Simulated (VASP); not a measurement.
# Sc2AsP2 (I4/mmm) in VASP: relaxation of the atoms with r2SCAN

Aim: the relaxation of the atoms of Sc2AsP2 with r2SCAN.

Program: VASP 6.6.1. These are calculated values, not measurements. Logs are shortened: lines on timing, memory, paths and dates and some standing lists are left out, and cuts for length are marked.

## Step 1: The cell of the first run

Symmetry: I4/mmm, No. 139, tetragonal system. The conventional cell has a = 3.927 Å, b = 3.927 Å, c = 12.604 Å, α = 90.00°, β = 90.00°, γ = 90.00°. Within 2.3 Å of As (site symmetry 4/mmm) lie 2 P at 1.74 Å. Sc (site symmetry 4mm) has 5 P at 2.64 to 2.78 Å and 4 As at 3.38 Å within 3.5 Å. Within 2.3 Å of P (site symmetry 4mm) lie 1 As at 1.74 Å.

## Step 2: Relaxation of the atoms, r2SCAN

Input file POSCAR:

```
Sc2AsP2
1.0
    0.0000000000      3.9272260000      0.0000000000
    3.9272260000      0.0000000000      0.0000000000
    1.9636130000      1.9636130000     -6.3019940000
As Sc P
1 2 2
Direct
    0.0000000000      0.0000000000      0.0000000000
    0.3475900000      0.3475900000      0.3048200000
    0.6524100000      0.6524100000      0.6951800000
    0.1381600000      0.1381600000      0.7236800000
    0.8618400000      0.8618400000      0.2763200000
```

Input file INCAR.step1:

```
SYSTEM = Sc2AsP2
ALGO = Normal ; EDIFF = 1E-4
ENCUT = 520 ; GGA = PE
ISMEAR = 1 ; KPAR = 2
LASPH = .True. ; LCHARG = .False.
LREAL = .False. ; LWAVE = .True.
NELM = 80 ; PREC = Accurate
SIGMA = 0.247
```

Input file INCAR.step2:

```
SYSTEM = Sc2AsP2
ALGO = Normal ; EDIFF = 1E-6
EDIFFG = -0.03 ; ENCUT = 520
IBRION = 2 ; ISIF = 2
ISMEAR = 1 ; ISTART = 1
KPAR = 2 ; LASPH = .True.
LCHARG = .False. ; LMIXTAU = .True.
LREAL = .False. ; LWAVE = .False.
METAGGA = R2SCAN ; NELM = 80
NSW = 100 ; PREC = Accurate
SIGMA = 0.247
```

Input file KPOINTS:

```
k-points
0
Gamma
  7 7 7
  0 0 0
```

Potentials or basis: VASP PAW PBE potentials, release 64 (As, Sc_sv, P).

On the command line:

```bash
$ cat potpaw_PBE.64/As/POTCAR potpaw_PBE.64/Sc_sv/POTCAR potpaw_PBE.64/P/POTCAR > POTCAR
$ cp INCAR.step1 INCAR
$ mpirun -np 2 vasp_std > vasp.out
$ cp INCAR.step2 INCAR
$ mpirun -np 2 vasp_std > vasp.out
```

OUTCAR:

```text
SYSTEM = Sc2AsP2
   EDIFF = 1E-6
   EDIFFG = -0.03
   ENCUT = 520
   IBRION = 2
   ISIF = 2
   ISMEAR = 1
   ISTART = 1
   LASPH = .True.
   LREAL = .False.
   METAGGA = R2SCAN
   NELM = 80
   NSW = 100
   PREC = Accurate

 ion  position               nearest neighbor table
   1  0.000  0.000  0.000-   4 1.74   5 1.74
   2  0.348  0.348  0.305-   4 2.64   5 2.78   5 2.78   5 2.78   5 2.78
   3  0.652  0.652  0.695-   5 2.64   4 2.78   4 2.78   4 2.78   4 2.78
   4  0.138  0.138  0.724-   1 1.74   2 2.64   3 2.78   3 2.78   3 2.78   3 2.78
   5  0.862  0.862  0.276-   1 1.74   3 2.64   2 2.78   2 2.78   2 2.78   2 2.78

  LATTYP: Found a body centered tetragonal cell.
 ALAT       =     3.9272260000
 C/A-ratio  =     3.2093869821

  Lattice vectors:

 A1 = (  -1.9636130000,   1.9636130000,   6.3019940000)
 A2 = (   1.9636130000,  -1.9636130000,   6.3019940000)
 A3 = (   1.9636130000,   1.9636130000,  -6.3019940000)

Analysis of symmetry for initial positions (statically):
=====================================================================
 Subroutine PRICEL returns:
 Original cell was already a primitive cell.

 Routine SETGRP: Setting up the symmetry group for a
 body centered tetragonal supercell.

 Subroutine GETGRP returns: Found 16 space group operations
 (whereof 16 operations were pure point group operations)
 out of a pool of 16 trial point group operations.

The static configuration has the point symmetry D_4h.

Analysis of symmetry for dynamics (positions and initial velocities):
=====================================================================
 Subroutine PRICEL returns:
 Original cell was already a primitive cell.

 Routine SETGRP: Setting up the symmetry group for a
 body centered tetragonal supercell.

 Subroutine GETGRP returns: Found 16 space group operations
 (whereof 16 operations were pure point group operations)
 out of a pool of 16 trial point group operations.

The dynamic configuration has the point symmetry D_4h.

 Subroutine INISYM returns: Found 16 space group operations
 (whereof 16 operations are pure point group operations),
 and found     1 'primitive' translations

----------------------------------------------------------------------------------------

                                     Primitive cell

  volume of cell :      97.1963

  direct lattice vectors                    reciprocal lattice vectors
[... 115 lines left out ...]
  Fermi-wavevector in a.u.,A,eV,Ry     =   1.186476  2.242114 19.153253  1.407724
  Thomas-Fermi vector in A             =   2.322647
   LORBIT       =      0    0 simple, 1 ext, 2 COOP (PROOUT), +10 PAW based schemes
   METAGGA = R2SCAN    functional components
   LHFCALC =     F    Hartree Fock is set to
   AEXX    =    0.0000 exact exchange contribution
   IVDW    =     0    specifies the selected vdW correction
   LEPSILON=     F    determine dielectric tensor
   LRPA    =     F    only Hartree local field effects (RPA)
 conjugate gradient relaxation of ions
 non-spin polarized calculation
 Methfessel and Paxton  Order N= 1 SIGMA  =   0.25
  energy-cutoff  :      520.00
  volume of cell :       97.20
 maximum number of plane-waves:      2639
 NGX is ok and might be reduce to    30

--------------------------------------- Ionic step        1  -------------------------------------------

 number of electron      37.0000002 magnetization

 Free energy of the ion-electron system (eV)
  ---------------------------------------------------
  ext. energy  EPLUGINS =         0.00000000
  ---------------------------------------------------
  free energy    TOTEN  =       -51.19397856 eV

  energy without entropy =      -51.19459508  energy(sigma->0) =      -51.19418407

------------------------ aborting loop because EDIFF is reached ----------------------------------------

  FORCE on cell =-STRESS in cart. coord.  units (eV):
  Direction    XX          YY          ZZ          XY          YZ          ZX
  --------------------------------------------------------------------------------------
  -------------------------------------------------------------------------------------
  Total       -4.7720302     -4.7720302     62.7137246      0.0000000     -0.0000000     -0.0000000
  in kB      -78.6618194    -78.6618194   1033.7687584      0.0000000     -0.0000000     -0.0000000
  external PRESSURE =     292.1483732 kB  Pullay stress =       0.0000000 kB
[... 98 lines left out ...]
  FREE ENERGIE OF THE ION-ELECTRON SYSTEM (eV)
  ---------------------------------------------------
  free  energy   TOTEN  =       -57.4868663105 eV

  energy  without entropy=      -57.4751026540  energy(sigma->0) =      -57.48294509

[... ionic steps 4 to 8 ...]

--------------------------------------- Ionic step        9  -------------------------------------------

 number of electron      37.0000000 magnetization

------------------------ aborting loop because EDIFF is reached ----------------------------------------
[... 73 lines left out ...]
--------------------------------------- Ionic step       11  -------------------------------------------

 number of electron      36.9999999 magnetization

 Free energy of the ion-electron system (eV)
  ---------------------------------------------------
  ext. energy  EPLUGINS =         0.00000000
  ---------------------------------------------------
  free energy    TOTEN  =       -58.75024864 eV

  energy without entropy =      -58.74993741  energy(sigma->0) =      -58.75014489

 E-fermi :   5.8289     XC(G=0): -10.9451

 val. band max:        5.8270749988   @ k =  -0.1429  -0.1429   0.1429
 cond. band min:       5.8375550738   @ k =  -0.4286   0.0000   0.2857
 fundamental gap:      0.0104800750
 Fermi energy:         5.8288658810

 k-point     1 :       0.0000    0.0000    0.0000
  band No.  band energies     occupation
      1     -46.0620      2.00000
      2     -46.0404      2.00000
      3     -23.7819      2.00000
      4     -23.7563      2.00000
      5     -23.7563      2.00000
      6     -23.7426      2.00000
[... 589 lines left out ...]
     21       7.9448     -0.00000
     22       8.1068     -0.00000

 [... further k-points ...]

------------------------ aborting loop because EDIFF is reached ----------------------------------------

  FORCE on cell =-STRESS in cart. coord.  units (eV):
  Direction    XX          YY          ZZ          XY          YZ          ZX
  --------------------------------------------------------------------------------------
  -------------------------------------------------------------------------------------
  Total       -7.2128898     -7.2128898     15.2364928      0.0000000      0.0000000      0.0000000
  in kB     -118.8967840   -118.8967840    251.1573086      0.0000000      0.0000000      0.0000000
  external PRESSURE =       4.4545802 kB  Pullay stress =       0.0000000 kB
[... 20 lines left out ...]
  FREE ENERGIE OF THE ION-ELECTRON SYSTEM (eV)
  ---------------------------------------------------
  free  energy   TOTEN  =       -58.7502486359 eV

  energy  without entropy=      -58.7499374076  energy(sigma->0) =      -58.75014489

 reached required accuracy - stopping structural energy minimisation
```

OUTCAR.step1:

```text
SYSTEM = Sc2AsP2
   EDIFF = 1E-4
   ENCUT = 520
   GGA = PE
   ISMEAR = 1
   LASPH = .True.
   LREAL = .False.
   NELM = 80
[... 832 lines left out ...]
      3.92723      3.92723     -4.38102        -0.000000     -0.000000      0.413842
      1.96361      1.96361     -4.56063        -0.000000     -0.000000     19.268877
      3.92723      3.92723     -1.74137         0.000000      0.000000    -19.268877
 -----------------------------------------------------------------------------------
    total drift:                               -0.000000     -0.000000      0.000000

  FREE ENERGIE OF THE ION-ELECTRON SYSTEM (eV)
  ---------------------------------------------------
  free  energy   TOTEN  =       -23.0814945058 eV

  energy  without entropy=      -23.0788187613  energy(sigma->0) =      -23.08060259
```

OSZICAR.step1:

```text
N       E                     dE             d eps       ncg     rms          rms(c)
DAV:   1     0.555687127633E+03    0.55569E+03   -0.16910E+04  1760   0.163E+03
DAV:   2     0.358058352823E+02   -0.51988E+03   -0.51581E+03  2504   0.642E+02
DAV:   3    -0.237317767676E+02   -0.59538E+02   -0.59079E+02  3002   0.215E+02
DAV:   4    -0.271115452799E+02   -0.33798E+01   -0.33090E+01  2864   0.414E+01
DAV:   5    -0.272491367473E+02   -0.13759E+00   -0.13436E+00  2754   0.702E+00    0.157E+01
DAV:   6    -0.232610671971E+02    0.39881E+01   -0.25418E+01  2688   0.363E+01    0.797E+00
DAV:   7    -0.231207071721E+02    0.14036E+00   -0.12146E+00  2832   0.933E+00    0.488E+00
DAV:   8    -0.230831865443E+02    0.37521E-01   -0.15644E-01  2640   0.297E+00    0.650E-01
DAV:   9    -0.230814101874E+02    0.17764E-02   -0.20539E-02  2762   0.101E+00    0.295E-01
DAV:  10    -0.230815136917E+02   -0.10350E-03   -0.30424E-03  2328   0.434E-01    0.121E-01
DAV:  11    -0.230814945058E+02    0.19186E-04   -0.18847E-04  1684   0.145E-01
   1 F= -.23081495E+02 E0= -.23080603E+02  d E =-.267574E-02
```

It took 12 min on 2 MPI ranks of Intel Xeon 6975P-C (Granite Rapids), shared host; peak memory 0.29 GiB.

Results:

```yaml
Free_energy: -58.7502 eV
Pressure_after_relaxing: 0.4 GPa
Largest_force_after_relaxing: 0.003 eV/Å
Band_gap_on_the_k_mesh: zero (an odd number of electrons rules out a gap without spin polarisation)
```

Forces in eV/Å, atoms in the order of the input:
```
As   0.000  0.000  0.000
Sc   0.000  0.000 -0.001
Sc   0.000  0.000  0.001
P    0.000  0.000 -0.003
P    0.000  0.000  0.003
```

Final structure:
```
As Sc P
1.0
     0.00000    3.92723    0.00000
     3.92723    0.00000    0.00000
     1.96361    1.96361   -6.30199
As Sc P
1 2 2
Direct
  0.00000 0.00000 0.00000
  0.37722 0.37722 0.24555
  0.62278 0.62278 0.75445
  0.18470 0.18470 0.63059
  0.81530 0.81530 0.36941
```

Caveat: the PAW data sets were made with another functional, which shifts forces and pressure a little; an odd number of electrons without spin polarisation forces a metal; a magnetic or distorted state may lie lower.
